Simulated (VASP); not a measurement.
Set up this calculation in VASP 6.6.1, as the native input.

```yaml
Task: single point
Functional: revPBE
Potentials_or_basis: VASP PAW PBE potentials, release 64 (Hf_pv, H)
Cutoff: 500 eV
k_mesh: 5 × 5 × 5
Occupations: gaussian, width 0.0868 eV
Spin: no spin polarisation
Dipole_correction: no
Further_INCAR_settings: ALGO = Normal; EDIFF = 1e-06; NBANDS = 23
```

The structure of HfH3 lies in POSCAR:

```
HfH3
1.0
    2.0400774043      3.5335177156     -0.0000001408
   -2.0400774043      3.5335177156     -0.0000001408
    0.0000000000     -2.3556782732      5.1166148404
Hf H
2 6
Direct
    0.0000000000      0.0000000000      0.0000000000
    0.5000000000      0.5000000000      0.5000000000
    0.9662248884      0.5337751116      0.7500000000
    0.2500000000      0.9662248884      0.7500000000
    0.5337751116      0.2500000000      0.7500000000
    0.0337751116      0.4662248884      0.2500000000
    0.7500000000      0.0337751116      0.2500000000
    0.4662248884      0.7500000000      0.2500000000
```

One way to write it, as run:

INCAR

```
  ALGO = Normal
  EDIFF = 1E-6
  ENCUT = 500
  GGA = RE
  GGA_COMPAT = False
  ISIF = 2
  ISMEAR = 0
  LASPH = True
  LCHARG = False
  LREAL = False
  LWAVE = False
  NBANDS = 23
  NELM = 120
  PREC = Accurate
  SIGMA = 0.0868
```

KPOINTS

```
k-points
0
Gamma
  5 5 5
```

Potentials or basis: VASP PAW PBE potentials, release 64 (Hf_pv, H).

Command:

```bash
$ cat potpaw_PBE.64/Hf_pv/POTCAR potpaw_PBE.64/H/POTCAR > POTCAR
$ mpirun -np 1 vasp_std > vasp.out
```

Results of the run:

The pressure is -0.6 GPa and the largest force is 0.012 eV/Å. The band gap on the k mesh is zero (bands 13 and 14 overlap by 0.54 eV).

Caveat: the k points lie up to 0.36 Å⁻¹ apart, too coarse for converged energies and pressures of a metal; the PAW data sets were made with another functional, which shifts forces and pressure a little; spin-orbit coupling is left out, which moves the levels of the heavy elements.

It took 38 s on 1 thread of Intel Xeon 8481C (shared host), peak memory 0.19 GiB.
